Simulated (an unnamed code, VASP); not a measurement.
Two plane-wave programs on ZrO2

```
Zr O
1.0
     0.00000    2.53500    2.53500
     2.53500    0.00000    2.53500
     2.53500    2.53500    0.00000
Zr O
1 2
Direct
  0.00000 0.00000 0.00000
  0.25000 0.25000 0.25000
  0.75000 0.75000 0.75000
```

Alike in both runs: task single point; functional PBE-based screened hybrid with a share of 0.35 of exact exchange and HFSCREEN = 0.20786987370883472; k mesh 4 × 4 × 4; no spin polarisation.

```csv
,VASP,unnamed code
version,VASP 6.6.1,unnamed code
potentials or method,"VASP PAW PBE potentials, release 64 (Zr_sv, O), cutoff 520 eV","plane waves, PAW"
occupations,"gaussian, width 0.01 eV",fixed
valence electrons in the cell,24,24
```

```tsv
	VASP	unnamed code	unnamed code less VASP
gap on the k mesh at the Fermi level (eV)	5.70	5.71	+0.013
```

VASP's potentials were made for PBE, not for PBE-based screened hybrid.

The k mesh is coarse, so the values compare programs but aren't converged.
